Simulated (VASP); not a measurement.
# Ga3BAs4 (Cm) in VASP: further runs, part 2 of 2

VASP 6.6.1.

## (3) Single point, PBEsol

This run uses another cell than the first one, of 20.88 Å³/atom.

INCAR

```
SYSTEM = Ga3BAs4
  ALGO = Normal
  EDIFF = 1E-6
  ENCUT = 500
  GGA = PS
  GGA_COMPAT = .False.
  ISIF = 2
  ISMEAR = 0
  LASPH = .True.
  LCHARG = .False.
  LREAL = .False.
  LWAVE = .False.
  NBANDS = 41
  NELM = 120
  PREC = Accurate
  SIGMA = 0.1
```

KPOINTS

```
k-points
0
Gamma
  6 6 4
  0 0 0
```

POSCAR

```
Ga3BAs4
1.0
    0.0000000000      2.7534432900     -2.7534432900
   -2.7534432900     -5.5068865800     -2.7534432900
   -5.5068865800      2.7534432900      2.7534432900
Ga B As
3 1 4
Direct
    0.7500000000      0.5000000000      0.2500000000
    0.0000000000      0.0000000000      0.0000000000
    0.2500000000      0.5000000000      0.7500000000
    0.5000000000      0.0000000000      0.5000000000
    0.9375000000      0.8750000000      0.3125000000
    0.1875000000      0.3750000000      0.0625000000
    0.4375000000      0.8750000000      0.8125000000
    0.6875000000      0.3750000000      0.5625000000
```

Potentials or basis: VASP PAW PBE potentials, release 64 (Ga_d, B, As).

On the command line:

```
$ cat potpaw_PBE.64/Ga_d/POTCAR potpaw_PBE.64/B/POTCAR potpaw_PBE.64/As/POTCAR > POTCAR
$ mpirun -np 1 vasp_std > vasp.out
```

OUTCAR:

```text
SYSTEM = Ga3BAs4
   EDIFF = 1E-6
   ENCUT = 500
   GGA = PS
   ISIF = 2
   ISMEAR = 0
   LASPH = .True.
   LREAL = .False.
   NELM = 120
   PREC = Accurate

 ion  position               nearest neighbor table
   1  0.750  0.500  0.250-   5 2.38   6 2.38   8 2.38   6 2.38
   2  0.000  0.000  0.000-   5 2.38   6 2.38   7 2.38   7 2.38
   3  0.250  0.500  0.750-   6 2.38   7 2.38   8 2.38   8 2.38
   4  0.500  0.000  0.500-   5 2.38   7 2.38   8 2.38   5 2.38
   5  0.938  0.875  0.312-   4 2.38   1 2.38   2 2.38   4 2.38
   6  0.188  0.375  0.062-   1 2.38   1 2.38   2 2.38   3 2.38
   7  0.438  0.875  0.812-   2 2.38   2 2.38   3 2.38   4 2.38
   8  0.688  0.375  0.562-   3 2.38   1 2.38   3 2.38   4 2.38

  LATTYP: Found a base centered monoclinic cell.
 ALAT       =    12.9147938012
 B/A-ratio  =     0.3015113446
 C/A-ratio  =     0.5222329679
 COS(beta)  =    -0.1740776560

  Lattice vectors:

 A1 = (  -2.7534432900,  -2.7534432900,  -5.5068865800)
 A2 = (  -2.7534432900,  -5.5068865800,  -2.7534432900)
 A3 = (  -5.5068865800,   2.7534432900,   2.7534432900)

Analysis of symmetry for initial positions (statically):
=====================================================================
 Subroutine PRICEL returns:
 Original cell was already a primitive cell.

 Routine SETGRP: Setting up the symmetry group for a
 base centered monoclinic supercell.

 Subroutine GETGRP returns: Found  2 space group operations
 (whereof  2 operations were pure point group operations)
 out of a pool of  4 trial point group operations.

The static configuration has the point symmetry C_1h.

Analysis of symmetry for dynamics (positions and initial velocities):
=====================================================================
 Subroutine PRICEL returns:
 Original cell was already a primitive cell.
[... 142 lines left out ...]
  Fermi-wavevector in a.u.,A,eV,Ry     =   1.176610  2.223471 18.836062  1.384411
  Thomas-Fermi vector in A             =   2.312971
   LORBIT       =      0    0 simple, 1 ext, 2 COOP (PROOUT), +10 PAW based schemes
   GGA     = PS    functional components
   LHFCALC =     F    Hartree Fock is set to
   AEXX    =    0.0000 exact exchange contribution
   IVDW    =     0    specifies the selected vdW correction
   LEPSILON=     F    determine dielectric tensor
   LRPA    =     F    only Hartree local field effects (RPA)
 non-spin polarized calculation
 Gauss-broadening in eV      SIGMA  =   0.10
  energy-cutoff  :      500.00
  volume of cell :      167.00
 maximum number of plane-waves:      4269
   NGX = 15   NGY = 25   NGZ = 25

 number of electron      62.0000012 magnetization

 Free energy of the ion-electron system (eV)
  ---------------------------------------------------
  ext. energy  EPLUGINS =         0.00000000
  ---------------------------------------------------
  free energy    TOTEN  =       -37.60589920 eV

  energy without entropy =      -37.60589866  energy(sigma->0) =      -37.60589893

 E-fermi :   4.2793     XC(G=0):  -9.8514

 val. band max:        4.0014702970   @ k =   0.0000   0.0000   0.0000
 cond. band min:       4.5496029415   @ k =   0.0000   0.0000   0.0000
 fundamental gap:      0.5481326444
 Fermi energy:         4.2792715849

 k-point     1 :       0.0000    0.0000    0.0000
  band No.  band energies     occupation
      1     -11.0408      2.00000
      2     -11.0129      2.00000
      3     -10.9727      2.00000
      4     -10.9187      2.00000
      5     -10.9157      2.00000
      6     -10.8899      2.00000
[... 1045 lines left out ...]
     40       9.0863      0.00000
     41       9.4361      0.00000

 [... further k-points ...]

------------------------ aborting loop because EDIFF is reached ----------------------------------------

  FORCE on cell =-STRESS in cart. coord.  units (eV):
  Direction    XX          YY          ZZ          XY          YZ          ZX
  --------------------------------------------------------------------------------------
  -------------------------------------------------------------------------------------
  Total       -0.8607732     -0.5991260     -0.5991260     -0.0129831     -0.0847637     -0.0129831
  in kB       -8.2581145     -5.7479149     -5.7479149     -0.1245581     -0.8132089     -0.1245581
  external PRESSURE =      -6.5846481 kB  Pullay stress =       0.0000000 kB

 VOLUME and BASIS-vectors are now :
 -----------------------------------------------------------------------------
  energy-cutoff  :      500.00
  volume of cell :      167.00
      direct lattice vectors                 reciprocal lattice vectors
     0.000000000  2.753443290 -2.753443290    -0.045397703  0.136193108 -0.226988514
    -2.753443290 -5.506886580 -2.753443290    -0.090795405 -0.090795405 -0.090795405
    -5.506886580  2.753443290  2.753443290    -0.136193108  0.045397703  0.045397703

 POSITION                                       TOTAL-FORCE (eV/Angst)
 -----------------------------------------------------------------------------------
     -2.75344      0.00000     -2.75344        -0.003588      0.086011      0.086011
      0.00000      0.00000      0.00000         0.023819     -0.102425     -0.102425
     -5.50689      0.00000      0.00000         0.144690      0.064969      0.064969
     -2.75344      2.75344      0.00000        -0.098797     -0.043241     -0.043241
     -4.13016     -1.37672     -4.13016        -2.604436      0.037132      0.037132
     -1.37672     -1.37672     -1.37672        -0.046079     -0.064226     -0.064226
     -6.88361     -1.37672     -1.37672         1.298111     -1.281647     -1.281647
     -4.13016      1.37672     -1.37672         1.286280      1.303427      1.303427
 -----------------------------------------------------------------------------------
    total drift:                                0.000288     -0.000338     -0.000350

  FREE ENERGIE OF THE ION-ELECTRON SYSTEM (eV)
  ---------------------------------------------------
  free  energy   TOTEN  =       -37.6058992006 eV

  energy  without entropy=      -37.6058986631  energy(sigma->0) =      -37.60589893
```

OSZICAR:

```text
N       E                     dE             d eps       ncg     rms          rms(c)
DAV:   1     0.496632311473E+03    0.49663E+03   -0.27051E+04  4201   0.196E+03
DAV:   2     0.387681656539E+02   -0.45786E+03   -0.43342E+03  4182   0.523E+02
DAV:   3    -0.342219551341E+02   -0.72990E+02   -0.70686E+02  4630   0.151E+02
DAV:   4    -0.381602838676E+02   -0.39383E+01   -0.39056E+01  4815   0.368E+01
DAV:   5    -0.382628869456E+02   -0.10260E+00   -0.10240E+00  4601   0.573E+00    0.602E+00
DAV:   6    -0.377413637653E+02    0.52152E+00   -0.70837E-01  5859   0.116E+01    0.346E+00
DAV:   7    -0.376060853265E+02    0.13528E+00   -0.46444E-01  4928   0.386E+00    0.801E-01
DAV:   8    -0.376048859318E+02    0.11994E-02   -0.76230E-02  4663   0.296E+00    0.329E-01
DAV:   9    -0.376055966905E+02   -0.71076E-03   -0.72563E-03  5397   0.100E+00    0.116E-01
DAV:  10    -0.376057582444E+02   -0.16155E-03   -0.10662E-03  4686   0.674E-01    0.419E-02
DAV:  11    -0.376058678137E+02   -0.10957E-03   -0.32820E-04  4709   0.320E-01    0.190E-02
DAV:  12    -0.376058942768E+02   -0.26463E-04   -0.11094E-04  4745   0.139E-01    0.975E-03
DAV:  13    -0.376058988561E+02   -0.45792E-05   -0.26809E-05  4480   0.652E-02    0.279E-03
DAV:  14    -0.376058992006E+02   -0.34454E-06   -0.54590E-06  3865   0.594E-02
   1 F= -.37605899E+02 E0= -.37605899E+02  d E =-.537516E-06
```

stdout:

```text
POSCAR found type information on POSCAR GaB As
 POSCAR found :  3 types and       8 ions
 scaLAPACK will be used
 -----------------------------------------------------------------------------
|                                                                             |
|                                                                             |
|     You enforced a specific xc type in the INCAR file but a different       |
|     I HOPE YOU KNOW WHAT YOU ARE DOING!                                     |
|                                                                             |
 -----------------------------------------------------------------------------

 LDA part: xc-table for (Slater+PW92), standard interpolation
 POSCAR, INCAR and KPOINTS ok, starting setup
 FFT: planning ... GRIDC
 FFT: planning ... GRID_SOFT
 FFT: planning ... GRID
 WAVECAR not read
 entering main loop
```

Run time: 7 min. Hardware: 1 thread of Oxide Virtual Turin-like, shared host; peak memory 0.38 GiB.

Results:

- Free energy: -37.6059 eV
- Pressure: -0.7 GPa
- Largest force: 2.605 eV/Å
- Band gap on the k mesh: 0.55 eV

Forces in eV/Å, atoms in the order of the input:
```
Ga  -0.004  0.086  0.086
Ga   0.024 -0.102 -0.102
Ga   0.145  0.065  0.065
B   -0.099 -0.043 -0.043
As  -2.604  0.037  0.037
As  -0.046 -0.064 -0.064
As   1.298 -1.282 -1.282
As   1.286  1.303  1.303
```

Stress tensor (GPa, compression positive):
```
-0.83 -0.01 -0.01
-0.01 -0.57 -0.08
-0.01 -0.08 -0.57
```

Caveat: semilocal functionals underestimate gaps, and a narrow one can read as zero; the PAW data sets were made with another functional, which shifts forces and pressure a little.
